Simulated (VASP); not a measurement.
# Al3InN4 (Cmmm) in VASP: relaxation of cell and atoms with PBE

Aim: the relaxation of cell and atoms of Al3InN4 with PBE.

Everything below comes from runs of VASP 6.6.1. Logs are shortened: lines on timing, memory, paths and dates and some standing lists are left out, and cuts for length are marked.

## 1. The cell of the first run

Symmetry: Cmmm, No. 65, orthorhombic system. The conventional cell has a = 6.036 Å, b = 8.517 Å, c = 3.004 Å, α = 90.00°, β = 90.00°, γ = 90.00°. Al (site symmetry 2/m) has 6 N at 2.13 Å within 2.8 Å. Al (site symmetry mmm) has 6 N at 2.03 to 2.04 Å within 2.7 Å. In (site symmetry mmm) has 6 N at 2.22 to 2.23 Å and 2 In at 3.00 Å and 10 Al at 3.01 to 3.02 Å within 3.1 Å. N (site symmetry m2m) has 5 Al at 2.04 to 2.13 Å and 1 In at 2.22 Å within 2.7 Å. Within 3.3 Å of N (site symmetry 2mm) lie 4 Al at 2.03 to 2.13 Å and 2 In at 2.23 Å and 12 N at 2.74 to 3.29 Å.

## 2. Relaxation of cell and atoms, PBE

The input, INCAR:

```
PREC = Accurate
ENCUT = 600
EDIFF = 1E-7
ISMEAR = 0
SIGMA = 0.02
LREAL = False
LASPH = True
NELM = 120
ALGO = Normal
ISIF = 3
LWAVE = False
LCHARG = False
GGA = PE
IBRION = 2
NSW = 100
EDIFFG = -0.01
GGA_COMPAT = False
NELMIN = 4
```

The input, KPOINTS:

```
regular mesh
0
Gamma
  6 6 8
```

The input, POSCAR:

```
Al3InN4
1.0
    3.0178223855     -4.2586953548      0.0000000000
    3.0178223855      4.2586953548      0.0000000000
    0.0000000000      0.0000000000      3.0041551682
Al In N
3 1 4
Direct
    0.5000000000      0.0000000000      0.5000000000
    0.0000000000      0.5000000000      0.5000000000
    0.0000000000      0.0000000000      0.0000000000
    0.5000000000      0.5000000000      0.0000000000
    0.7607819821      0.2392180179      0.0000000000
    0.7727557168      0.7727557168      0.5000000000
    0.2272442832      0.2272442832      0.5000000000
    0.2392180179      0.7607819821      0.0000000000
```

Potentials or basis: VASP PAW PBE potentials, release 64 (Al, In_d, N).

Run with:

```console
> cat potpaw_PBE.64/Al/POTCAR potpaw_PBE.64/In_d/POTCAR potpaw_PBE.64/N/POTCAR > POTCAR
> mpirun -np 1 vasp_std > vasp.out
```

OUTCAR:

```text
PREC = Accurate
   ENCUT = 600
   EDIFF = 1E-7
   ISMEAR = 0
   LREAL = False
   LASPH = True
   NELM = 120
   ISIF = 3
   GGA = PE
   IBRION = 2
   NSW = 100
   EDIFFG = -0.01
   NELMIN = 4

 ion  position               nearest neighbor table
   1  0.500  0.000  0.500-   5 2.13   8 2.13   5 2.13   8 2.13   7 2.13   6 2.13   3 3.01   4 3.01
                             3 3.01   4 3.01   4 3.01   4 3.01   3 3.01   3 3.01   2 3.02   2 3.02
   2  0.000  0.500  0.500-   5 2.13   8 2.13   5 2.13   8 2.13   7 2.13   6 2.13   3 3.01   4 3.01
                             3 3.01   4 3.01   3 3.01   3 3.01   4 3.01   4 3.01   1 3.02   1 3.02
   3  0.000  0.000  0.000-   6 2.03   7 2.03   6 2.03   7 2.03   5 2.04   8 2.04   1 3.01   2 3.01
                             1 3.01   2 3.01   2 3.01   2 3.01   1 3.01   1 3.01   4 3.02   4 3.02
   4  0.500  0.500  0.000-   5 2.22   8 2.22   7 2.23   6 2.23   6 2.23   7 2.23   1 3.01   2 3.01
                             1 3.01   2 3.01   1 3.01   1 3.01   2 3.01   2 3.01   3 3.02   3 3.02
   5  0.761  0.239  0.000-   3 2.04   2 2.13   1 2.13   1 2.13   2 2.13   4 2.22
   6  0.773  0.773  0.500-   3 2.03   3 2.03   1 2.13   2 2.13   4 2.23   4 2.23
   7  0.227  0.227  0.500-   3 2.03   3 2.03   1 2.13   2 2.13   4 2.23   4 2.23
   8  0.239  0.761  0.000-   3 2.04   2 2.13   1 2.13   1 2.13   2 2.13   4 2.22

  LATTYP: Found a base centered orthorhombic cell.
 ALAT       =     6.0356447710
 B/A-ratio  =     1.4111815776
 C/A-ratio  =     0.4977355829

  Lattice vectors:

 A1 = (   3.0178223855,  -4.2586953548,   0.0000000000)
 A2 = (   3.0178223855,   4.2586953548,   0.0000000000)
 A3 = (   0.0000000000,   0.0000000000,   3.0041551682)

Analysis of symmetry for initial positions (statically):
=====================================================================
 Subroutine PRICEL returns:
 Original cell was already a primitive cell.

 Routine SETGRP: Setting up the symmetry group for a
 base centered orthorhombic supercell.

 Subroutine GETGRP returns: Found  8 space group operations
 (whereof  8 operations were pure point group operations)
 out of a pool of  8 trial point group operations.

The static configuration has the point symmetry D_2h.

Analysis of symmetry for dynamics (positions and initial velocities):
=====================================================================
 Subroutine PRICEL returns:
 Original cell was already a primitive cell.
[... 192 lines left out ...]
 -----------------------------------------------------------------------------------
      1.50891     -2.12935      1.50208        -0.000000     -0.000000      0.000000
      1.50891      2.12935      1.50208         0.000000     -0.000000      0.000000
      0.00000      0.00000      0.00000         0.000000     -0.000000      0.000000
      3.01782      0.00000      0.00000         0.000000     -0.000000      0.000000
      3.01782     -2.22118      0.00000         0.000000     -0.019286     -0.000000
      4.66408      0.00000      1.50208         0.026255     -0.000000      0.000000
      1.37157      0.00000      1.50208        -0.026255     -0.000000     -0.000000
      3.01782      2.22118      0.00000         0.000000      0.019286      0.000000
 -----------------------------------------------------------------------------------
    total drift:                               -0.000000     -0.000000     -0.000000

  FREE ENERGIE OF THE ION-ELECTRON SYSTEM (eV)
  ---------------------------------------------------
  free  energy   TOTEN  =       -52.5458779021 eV

  energy  without entropy=      -52.5458779021  energy(sigma->0) =      -52.54587790

--------------------------------------- Ionic step        2  -------------------------------------------

 number of electron      42.0000016 magnetization

 Free energy of the ion-electron system (eV)
  ---------------------------------------------------
  ext. energy  EPLUGINS =         0.00000000
  ---------------------------------------------------
  free energy    TOTEN  =       -52.54592825 eV

  energy without entropy =      -52.54592825  energy(sigma->0) =      -52.54592825

 E-fermi :   9.4806     XC(G=0): -12.0994

 val. band max:        9.3855284082   @ k =   0.5000  -0.0000   0.0000
 cond. band min:      12.2952622402   @ k =   0.0000   0.0000   0.0000
 fundamental gap:      2.9097338321
 Fermi energy:         9.4806000863

 k-point     1 :       0.0000    0.0000    0.0000
  band No.  band energies     occupation
      1      -7.2337      2.00000
      2      -5.4532      2.00000
      3      -4.4341      2.00000
      4      -4.3878      2.00000
      5      -4.3666      2.00000
      6      -4.1332      2.00000
[... 685 lines left out ...]
     25      17.0131      0.00000
     26      17.0516      0.00000

 [... further k-points ...]

------------------------ aborting loop because EDIFF is reached ----------------------------------------

  FORCE on cell =-STRESS in cart. coord.  units (eV):
  Direction    XX          YY          ZZ          XY          YZ          ZX
  --------------------------------------------------------------------------------------
  -------------------------------------------------------------------------------------
  Total        0.0507153      0.0620916      0.0644757      0.0000000      0.0000000      0.0000000
  in kB        1.0535220      1.2898456      1.3393716      0.0000000      0.0000000      0.0000000
  external PRESSURE =       1.2275797 kB  Pullay stress =       0.0000000 kB

 VOLUME and BASIS-vectors are now :
 -----------------------------------------------------------------------------
  energy-cutoff  :      600.00
  volume of cell :       77.13
      direct lattice vectors                 reciprocal lattice vectors
     3.017085953 -4.257222471  0.000000000     0.165722823 -0.117447468  0.000000000
     3.017085953  4.257222471  0.000000000     0.165722823  0.117447468  0.000000000
     0.000000000  0.000000000  3.002353471     0.000000000  0.000000000  0.333072042

 POSITION                                       TOTAL-FORCE (eV/Angst)
 -----------------------------------------------------------------------------------
      4.52563      2.12861      1.50118         0.000000     -0.000000      0.000000
      1.50854      2.12861      1.50118         0.000000     -0.000000      0.000000
      3.01709      4.25722      0.00000         0.000000     -0.000000      0.000000
      3.01709      0.00000      0.00000        -0.000000     -0.000000      0.000000
      3.01709     -2.22134      3.00235         0.000000      0.004896      0.000000
      4.66421      0.00000      1.50118        -0.004451     -0.000000     -0.000000
      1.36996      0.00000      1.50118         0.004451     -0.000000      0.000000
      3.01709      2.22134      0.00000         0.000000     -0.004896     -0.000000
 -----------------------------------------------------------------------------------
    total drift:                               -0.000000     -0.000000      0.000000

  FREE ENERGIE OF THE ION-ELECTRON SYSTEM (eV)
  ---------------------------------------------------
  free  energy   TOTEN  =       -52.5459282538 eV

  energy  without entropy=      -52.5459282538  energy(sigma->0) =      -52.54592825

 reached required accuracy - stopping structural energy minimisation
```

Run time: 3 min. Hardware: 1 thread of AMD EPYC 9755, shared host; peak memory 0.27 GiB.

Results:

| Quantity | Value |
| --- | --- |
| Free energy | -52.5459 eV |
| Relaxed volume | 9.64 Å³/atom |
| Relaxed cell | a = 5.218 Å, b = 5.218 Å, c = 3.002 Å, α = 90.00°, β = 90.00°, γ = 109.35° |
| Space group after relaxing (to 0.1 Å) | Cmmm (No. 65) |
| Energy gained by relaxing | 0.0 meV/atom |
| Ionic steps | 2 |
| Pressure after relaxing | 0.1 GPa |
| Largest force after relaxing | 0.005 eV/Å |
| Band gap on the k mesh | 2.91 eV (least direct gap 3.02 eV) |

Forces on the atoms (eV/Å):
```
Al   0.000  0.000  0.000
Al   0.000  0.000  0.000
Al   0.000  0.000  0.000
In   0.000  0.000  0.000
N    0.000  0.005  0.000
N   -0.004  0.000  0.000
N    0.004  0.000  0.000
N    0.000 -0.005  0.000
```

Final structure:
```
CELL_PARAMETERS angstrom
3.01709 -4.25722 0.00000
3.01709 4.25722 0.00000
0.00000 0.00000 3.00235
ATOMIC_POSITIONS crystal
Al 0.50000 0.00000 0.50000
Al 0.00000 0.50000 0.50000
Al 0.00000 0.00000 0.00000
In 0.50000 0.50000 0.00000
N 0.76089 0.23911 0.00000
N 0.77297 0.77297 0.50000
N 0.22703 0.22703 0.50000
N 0.23911 0.76089 0.00000
```

Levels at points of the mesh, in eV from the valence-band top:
| k point | band 19 | band 20 | band 21 | band 22 | band 23 | band 24 |
| --- | --- | --- | --- | --- | --- | --- |
| (0.00, 0.00, 0.00) | -0.24 | -0.22 | -0.21 | 2.91 | 3.23 | 4.71 |
| (0.50, 0.00, 0.00) | -0.76 | -0.12 | 0.00 | 4.93 | 4.96 | 5.63 |
| (0.50, 0.50, 0.00) | -1.33 | -0.91 | -0.44 | 5.31 | 5.82 | 7.04 |
| (0.00, 0.00, 0.50) | -3.14 | -1.08 | -0.09 | 6.01 | 6.22 | 6.30 |
| (0.50, 0.00, 0.50) | -1.75 | -1.69 | -1.45 | 4.88 | 4.95 | 5.75 |
| (0.50, 0.50, 0.50) | -0.94 | -0.20 | -0.07 | 2.96 | 2.96 | 4.51 |

Caveat: spin-orbit coupling is left out, which moves the levels of the heavy elements.
